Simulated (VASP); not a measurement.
# MgCd2O3 (P4mm) in VASP: a series of runs

MgCd2O3 is run at these levels: PBE; tasks: single point, relaxation of cell and atoms.

Everything below comes from runs of VASP 6.6.1. Logs are shortened: lines on timing, memory, paths and dates and some standing lists are left out, and cuts for length are marked.

## Step 1: The cell of the first run

It takes space group P4mm (No. 99, tetragonal). Conventional cell: a = 3.184 Å, b = 3.184 Å, c = 8.861 Å, α = 90.00°, β = 90.00°, γ = 90.00°. Within 2.8 Å of Mg (site symmetry 4mm) lie 5 O at 2.12 to 2.26 Å. Within 3.0 Å of Cd (site symmetry 4mm) lie 6 O at 2.25 to 2.46 Å. Cd (site symmetry 4mm) has 5 O at 2.25 to 2.69 Å within 3.0 Å. O (site symmetry 4mm) has 5 Cd at 2.25 to 2.46 Å within 3.0 Å. Within 3.0 Å of O (site symmetry 4mm) lie 4 Mg at 2.26 Å and 1 Cd at 2.38 Å. O (site symmetry 4mm) has 1 Mg at 2.12 Å and 5 Cd at 2.25 to 2.69 Å within 2.8 Å.

The cell was generated, and may not be a known phase.

## Step 2: Single point, PBE

File INCAR:

```
  PREC = Accurate
  ENCUT = 600
  EDIFF = 1E-6
  ISMEAR = 0
  SIGMA = 0.15
  LREAL = F
  LASPH = T
  NELM = 120
  ALGO = Normal
  ISIF = 2
  LWAVE = F
  LCHARG = T
  GGA = PE
  LELF = T
  LVHAR = T
  NBANDS = 31
  GGA_COMPAT = F
```

File KPOINTS:

```
Automatic mesh
0
Gamma
  4 4 2
```

File POSCAR:

```
MgCd2O3
1.0
    3.1840775274      0.0000000000      0.0000000000
    0.0000000000      3.1840775274      0.0000000000
    0.0000000000      0.0000000000      8.8611773128
Mg Cd O
1 2 3
Direct
    0.5000000000      0.5000000000      0.1748126637
    0.0000000000      0.0000000000     -0.0780050824
    0.5000000000      0.5000000000      0.6322895265
    0.0000000000      0.0000000000      0.6444404321
    0.0000000000      0.0000000000      0.1907998266
    0.5000000000      0.5000000000      0.9356626435
```

Potentials or basis: VASP PAW PBE potentials, release 64 (Mg, Cd, O).

Started as:

```sh
$ cat potpaw_PBE.64/Mg/POTCAR potpaw_PBE.64/Cd/POTCAR potpaw_PBE.64/O/POTCAR > POTCAR
$ mpirun -np 1 vasp_std > vasp.out
```

OUTCAR:

```text
PREC = Accurate
   ENCUT = 600
   EDIFF = 1E-6
   ISMEAR = 0
   LREAL = F
   LASPH = T
   NELM = 120
   ISIF = 2
   GGA = PE

 ion  position               nearest neighbor table
   1  0.500  0.500  0.175-   6 2.12   5 2.26   5 2.26   5 2.26   5 2.26   2 3.18   2 3.18   2 3.18
                             2 3.18
   2  0.000  0.000  0.922-   6 2.25   6 2.25   6 2.25   6 2.25   5 2.38   4 2.46   1 3.18   1 3.18
                             1 3.18   1 3.18   3 3.41   3 3.41   3 3.41   3 3.41
   3  0.500  0.500  0.632-   4 2.25   4 2.25   4 2.25   4 2.25   6 2.69   2 3.41   2 3.41   2 3.41
                             2 3.41
   4  0.000  0.000  0.644-   3 2.25   3 2.25   3 2.25   3 2.25   2 2.46
   5  0.000  0.000  0.191-   1 2.26   1 2.26   1 2.26   1 2.26   2 2.38
   6  0.500  0.500  0.936-   1 2.12   2 2.25   2 2.25   2 2.25   2 2.25   3 2.69

  LATTYP: Found a simple tetragonal cell.
 ALAT       =     3.1840775274
 C/A-ratio  =     2.7829653130

  Lattice vectors:

 A1 = (   3.1840775274,   0.0000000000,   0.0000000000)
 A2 = (   0.0000000000,   3.1840775274,   0.0000000000)
 A3 = (   0.0000000000,   0.0000000000,   8.8611773128)

Analysis of symmetry for initial positions (statically):
=====================================================================
 Subroutine PRICEL returns:
 Original cell was already a primitive cell.

 Routine SETGRP: Setting up the symmetry group for a
 simple tetragonal supercell.

 Subroutine GETGRP returns: Found  8 space group operations
 (whereof  8 operations were pure point group operations)
 out of a pool of 16 trial point group operations.

The static configuration has the point symmetry C_4v.

Analysis of symmetry for dynamics (positions and initial velocities):
=====================================================================
 Subroutine PRICEL returns:
 Original cell was already a primitive cell.

 Routine SETGRP: Setting up the symmetry group for a
 simple tetragonal supercell.

 Subroutine GETGRP returns: Found  8 space group operations
 (whereof  8 operations were pure point group operations)
 out of a pool of 16 trial point group operations.

The dynamic configuration has the point symmetry C_4v.

 Subroutine INISYM returns: Found  8 space group operations
 (whereof  8 operations are pure point group operations),
 and found     1 'primitive' translations

----------------------------------------------------------------------------------------

                                     Primitive cell

  volume of cell :      89.8377

  direct lattice vectors                    reciprocal lattice vectors
     3.184077527  0.000000000  0.000000000     0.314062705  0.000000000  0.000000000
     0.000000000  3.184077527  0.000000000     0.000000000  0.314062705  0.000000000
     0.000000000  0.000000000  8.861177313     0.000000000  0.000000000  0.112851821

  length of vectors
     3.184077527  3.184077527  8.861177313     0.314062705  0.314062705  0.112851821

  position of ions in fractional coordinates (direct lattice)
     0.500000000  0.500000000  0.174812664
     0.000000000  0.000000000  0.921994918
     0.500000000  0.500000000  0.632289527
     0.000000000  0.000000000  0.644440432
     0.000000000  0.000000000  0.190799827
     0.500000000  0.500000000  0.935662644

  ion indices of the primitive-cell ions
   primitive index   ion index
                 1           1
                 2           2
                 3           3
                 4           4
                 5           5
                 6           6

----------------------------------------------------------------------------------------

 KPOINTS: Automatic mesh

Automatic generation of k-mesh.
 Grid dimensions read from file:
 generate k-points for:    4    4    2

 Generating k-lattice:

  Cartesian coordinates                     Fractional coordinates (reciprocal lattice)
     0.078515676  0.000000000  0.000000000     0.250000000  0.000000000  0.000000000
     0.000000000  0.078515676  0.000000000     0.000000000  0.250000000  0.000000000
     0.000000000  0.000000000  0.056425911     0.000000000  0.000000000  0.500000000

  Length of vectors
     0.078515676  0.078515676  0.056425911

  Shift w.r.t. Gamma in fractional coordinates (k-lattice)
     0.000000000  0.000000000  0.000000000

 Subroutine IBZKPT returns following result:
 ===========================================

 Found     12 irreducible k-points:

 Following reciprocal coordinates:
            Coordinates               Weight
  0.000000  0.000000  0.000000      1.000000
  0.250000  0.000000  0.000000      4.000000
  0.500000  0.000000  0.000000      2.000000
  0.250000  0.250000  0.000000      4.000000
  0.500000  0.250000  0.000000      4.000000
  0.500000  0.500000  0.000000      1.000000
  0.000000  0.000000  0.500000      1.000000
  0.250000  0.000000  0.500000      4.000000
  0.500000  0.000000  0.500000      2.000000
  0.250000  0.250000  0.500000      4.000000
  0.500000  0.250000  0.500000      4.000000
  0.500000  0.500000  0.500000      1.000000
   k-points           NKPTS =     12   k-points in BZ     NKDIM =     12   number of bands    NBANDS=     31
   number of dos      NEDOS =    301   number of ions     NIONS =      6
   total plane-waves  NPLWV =  56448
   dimension x,y,z NGX =    28 NGY =   28 NGZ =   72
   dimension x,y,z NGXF=    56 NGYF=   56 NGZF=  144
   ions per type =               1   2   3
   NGX,Y,Z   is equivalent  to a cutoff of  14.62, 14.62, 13.51 a.u.
   NGXF,Y,Z  is equivalent  to a cutoff of  29.24, 29.24, 27.02 a.u.
 SYSTEM =  unknown system
   PREC   = accura    normal or accurate (medium, high low for compatibility)
   ISTART =      0    job   : 0-new  1-cont  2-samecut
   ICHARG =      2    charge: 1-file 2-atom 10-const
   ISPIN  =      1    spin polarized calculation?
   LNONCOLLINEAR =      F non collinear calculations
   LSORBIT =      F    spin-orbit coupling
   LASPH  =      T    aspherical Exc in radial PAW
   ENCUT  =  600.0 eV  44.10 Ry    6.64 a.u.   6.36  6.36 17.70*2*pi/ulx,y,z
   NELM   =    120;   NELMIN=  2; NELMDL= -5     # of ELM steps
   EDIFF  = 0.1E-05   stopping-criterion for ELM
   LREAL  =      F    real-space projection
   EDIFFG = 0.1E-04   stopping-criterion for IOM
   NSW    =      0    number of steps for IOM
   IBRION =     -1    ionic relax: 0-MD 1-quasi-New 2-CG
   NFREE  =      0    steps in history (QN), initial steepest desc. (CG)
   ISIF   =      2    stress and relaxation
   ISYM   =      2    0-nonsym 1-usesym 2-fastsym
   POTIM  = 0.5000    time-step for ionic-motion
   TEBEG  =    0.0;   TEEND  =   0.0 temperature during run
   PSTRESS=    0.0 pullay stress
   NELECT =      44.0000    total number of electrons
   NUPDOWN=      -1.0000    fix difference up-down
   EMIN   =  10.00;   EMAX   =-10.00  energy-range for DOS
   EFERMI =   0.00;   METHOD = LEGACY
   ISMEAR =     0;   SIGMA  =   0.15  broadening in eV -4-tet -1-fermi 0-gaus
   EFERMI_NEDOS =   21; number of points for ismear=-14 and -15
   IALGO  =     38    algorithm
   IMIX   =      4    mixing-type and parameters
     AMIX     =   0.40;   BMIX     =  1.00
     AMIX_MAG =   1.60;   BMIX_MAG =  1.00
  volume/ion in A,a.u.               =      14.97       101.04
  Fermi-wavevector in a.u.,A,eV,Ry     =   1.290445  2.438587 22.657078  1.665248
  Thomas-Fermi vector in A             =   2.422276
   LORBIT       =      0    0 simple, 1 ext, 2 COOP (PROOUT), +10 PAW based schemes
   GGA     = PE    functional components
   LHFCALC =     F    Hartree Fock is set to
   AEXX    =    0.0000 exact exchange contribution
   IVDW    =     0    specifies the selected vdW correction
   LEPSILON=     F    determine dielectric tensor
   LRPA    =     F    only Hartree local field effects (RPA)
 non-spin polarized calculation
 Gauss-broadening in eV      SIGMA  =   0.15
  energy-cutoff  :      600.00
  volume of cell :       89.84
 maximum number of plane-waves:      3016
 NGX is ok and might be reduce to    28

 number of electron      43.9999986 magnetization

 Free energy of the ion-electron system (eV)
  ---------------------------------------------------
  ext. energy  EPLUGINS =         0.00000000
  ---------------------------------------------------
  free energy    TOTEN  =       -25.90086092 eV

  energy without entropy =      -25.89165571  energy(sigma->0) =      -25.89625831

 E-fermi :   1.3696     XC(G=0):  -9.9560

 val. band max:        1.2926798584   @ k =   0.5000   0.0000   0.0000
 cond. band min:       1.8230078965   @ k =   0.0000   0.0000   0.5000
 fundamental gap:      0.5303280382
 Fermi energy:         1.3696095876

 k-point     1 :       0.0000    0.0000    0.0000
  band No.  band energies     occupation
      1     -16.4620      2.00000
      2     -16.1996      2.00000
      3     -14.8197      2.00000
      4      -6.4816      2.00000
      5      -6.0296      2.00000
      6      -5.9884      2.00000
[... 23 lines left out ...]
     30      14.2637      0.00000
     31      15.2921      0.00000

 k-point     2 :       0.2500    0.0000    0.0000
  band No.  band energies     occupation
      1     -16.1687      2.00000
      2     -15.9699      2.00000
      3     -14.6777      2.00000
      4      -6.5920      2.00000
      5      -6.2437      2.00000
      6      -6.2089      2.00000
[... 23 lines left out ...]
     30      11.5482      0.00000
     31      13.3481      0.00000

 k-point     3 :       0.5000    0.0000    0.0000
  band No.  band energies     occupation
      1     -15.7963      2.00000
      2     -15.7617      2.00000
      3     -14.5338      2.00000
      4      -7.0354      2.00000
      5      -6.7069      2.00000
      6      -6.6562      2.00000
[... 23 lines left out ...]
     30      11.3659      0.00000
     31      12.2773      0.00000

 k-point     4 :       0.2500    0.2500    0.0000
  band No.  band energies     occupation
      1     -16.0239      2.00000
      2     -15.8823      2.00000
      3     -14.5552      2.00000
      4      -6.6095      2.00000
      5      -6.2536      2.00000
      6      -6.1847      2.00000
[... 23 lines left out ...]
     30      11.2813      0.00000
     31      11.6925      0.00000

 k-point     5 :       0.5000    0.2500    0.0000
  band No.  band energies     occupation
      1     -15.8477      2.00000
      2     -15.8250      2.00000
      3     -14.4259      2.00000
      4      -6.4292      2.00000
      5      -6.4143      2.00000
      6      -6.1359      2.00000
[... 23 lines left out ...]
     30      11.0473      0.00000
     31      11.0898      0.00000

 k-point     6 :       0.5000    0.5000    0.0000
  band No.  band energies     occupation
      1     -15.8986      2.00000
      2     -15.8871      2.00000
      3     -14.3130      2.00000
      4      -6.2568      2.00000
      5      -6.2568      2.00000
      6      -5.8829      2.00000
[... 23 lines left out ...]
     30      10.1943      0.00000
     31      11.4052      0.00000

 k-point     7 :       0.0000    0.0000    0.5000
  band No.  band energies     occupation
      1     -16.4599      2.00000
      2     -16.2019      2.00000
      3     -14.8199      2.00000
      4      -6.4816      2.00000
      5      -6.0355      2.00000
      6      -5.9884      2.00000
[... 23 lines left out ...]
     30      13.7553      0.00000
     31      15.3320      0.00000

 k-point     8 :       0.2500    0.0000    0.5000
  band No.  band energies     occupation
      1     -16.1672      2.00000
      2     -15.9714      2.00000
      3     -14.6780      2.00000
      4      -6.5921      2.00000
      5      -6.2437      2.00000
      6      -6.2072      2.00000
[... 23 lines left out ...]
     30      12.0039      0.00000
     31      12.5538      0.00000

 k-point     9 :       0.5000    0.0000    0.5000
  band No.  band energies     occupation
      1     -15.7962      2.00000
      2     -15.7614      2.00000
      3     -14.5344      2.00000
      4      -7.0355      2.00000
      5      -6.7069      2.00000
      6      -6.6559      2.00000
[... 23 lines left out ...]
     30      10.3731      0.00000
     31      12.7656      0.00000

 k-point    10 :       0.2500    0.2500    0.5000
  band No.  band energies     occupation
      1     -16.0229      2.00000
      2     -15.8832      2.00000
      3     -14.5556      2.00000
      4      -6.6094      2.00000
      5      -6.2529      2.00000
      6      -6.1847      2.00000
[... 23 lines left out ...]
     30      11.0719      0.00000
     31      12.1269      0.00000

 k-point    11 :       0.5000    0.2500    0.5000
  band No.  band energies     occupation
      1     -15.8477      2.00000
      2     -15.8248      2.00000
      3     -14.4264      2.00000
      4      -6.4273      2.00000
      5      -6.4142      2.00000
      6      -6.1367      2.00000
[... 23 lines left out ...]
     30      10.7337      0.00000
     31      11.5313      0.00000

 k-point    12 :       0.5000    0.5000    0.5000
  band No.  band energies     occupation
      1     -15.8986      2.00000
      2     -15.8869      2.00000
      3     -14.3134      2.00000
      4      -6.2558      2.00000
      5      -6.2558      2.00000
      6      -5.8837      2.00000
[... 23 lines left out ...]
     30      10.6999      0.00000
     31      11.0771      0.00000

------------------------ aborting loop because EDIFF is reached ----------------------------------------

  FORCE on cell =-STRESS in cart. coord.  units (eV):
  Direction    XX          YY          ZZ          XY          YZ          ZX
  --------------------------------------------------------------------------------------
  -------------------------------------------------------------------------------------
  Total        0.3698295      0.3698295      0.3788233      0.0000000      0.0000000      0.0000000
  in kB        6.5955867      6.5955867      6.7559842      0.0000000      0.0000000      0.0000000
  external PRESSURE =       6.6490526 kB  Pullay stress =       0.0000000 kB

 VOLUME and BASIS-vectors are now :
 -----------------------------------------------------------------------------
  energy-cutoff  :      600.00
  volume of cell :       89.84
      direct lattice vectors                 reciprocal lattice vectors
     3.184077527  0.000000000  0.000000000     0.314062705  0.000000000  0.000000000
     0.000000000  3.184077527  0.000000000     0.000000000  0.314062705  0.000000000
     0.000000000  0.000000000  8.861177313     0.000000000  0.000000000  0.112851821

 POSITION                                       TOTAL-FORCE (eV/Angst)
 -----------------------------------------------------------------------------------
      1.59204      1.59204      1.54905         0.000000      0.000000      0.033627
      0.00000      0.00000      8.16996         0.000000      0.000000     -0.094163
      1.59204      1.59204      5.60283         0.000000     -0.000000     -0.004079
      0.00000      0.00000      5.71050         0.000000      0.000000     -0.018976
      0.00000      0.00000      1.69071        -0.000000      0.000000      0.074126
      1.59204      1.59204      8.29107         0.000000      0.000000      0.009465
 -----------------------------------------------------------------------------------
    total drift:                               -0.000000      0.000000     -0.001091

  FREE ENERGIE OF THE ION-ELECTRON SYSTEM (eV)
  ---------------------------------------------------
  free  energy   TOTEN  =       -25.9008609178 eV

  energy  without entropy=      -25.8916557108  energy(sigma->0) =      -25.89625831
```

It took 85 s on 1 thread of Intel Xeon 8481C, shared host; peak memory 0.24 GiB.

What came out:

```
Free energy            : -25.9009 eV
Pressure               : 0.7 GPa
Largest force          : 0.094 eV/Å
Band gap on the k mesh : zero (bands 22 and 23 overlap by 0.22 eV)
```

Forces on the atoms (eV/Å):
```
Mg   0.000  0.000  0.034
Cd   0.000  0.000 -0.094
Cd   0.000  0.000 -0.004
O    0.000  0.000 -0.019
O    0.000  0.000  0.074
O    0.000  0.000  0.009
```

Levels at points of the mesh, in eV from the Fermi level:
```csv
k point,band 18,band 19,band 20,band 21,band 22,band 23,band 24,band 25,band 26,band 27
"(0.00, 0.00, 0.00)",-2.17,-2.17,-1.62,-0.92,-0.92,-0.30,2.76,3.65,6.38,8.46
"(0.50, 0.00, 0.00)",-1.77,-0.86,-0.63,-0.23,-0.08,3.55,4.71,5.19,6.21,7.56
"(0.50, 0.50, 0.00)",-2.52,-2.49,-2.49,-1.99,-1.09,3.17,5.00,6.50,8.36,8.36
"(0.00, 0.00, 0.50)",-2.17,-2.17,-2.11,-0.92,-0.92,0.45,1.76,4.39,6.05,9.79
"(0.50, 0.00, 0.50)",-1.84,-0.86,-0.44,-0.23,-0.08,3.80,4.46,5.02,6.42,7.28
"(0.50, 0.50, 0.50)",-2.52,-2.48,-2.48,-2.02,-1.08,3.25,5.09,5.99,8.29,8.29
```

Caveat: the k points lie up to 0.49 Å⁻¹ apart; semilocal functionals underestimate gaps, and a narrow one can read as zero.

[end of part 1 of 2]

The gap in the log of VASP goes by the Fermi energy; the results here count the filled bands.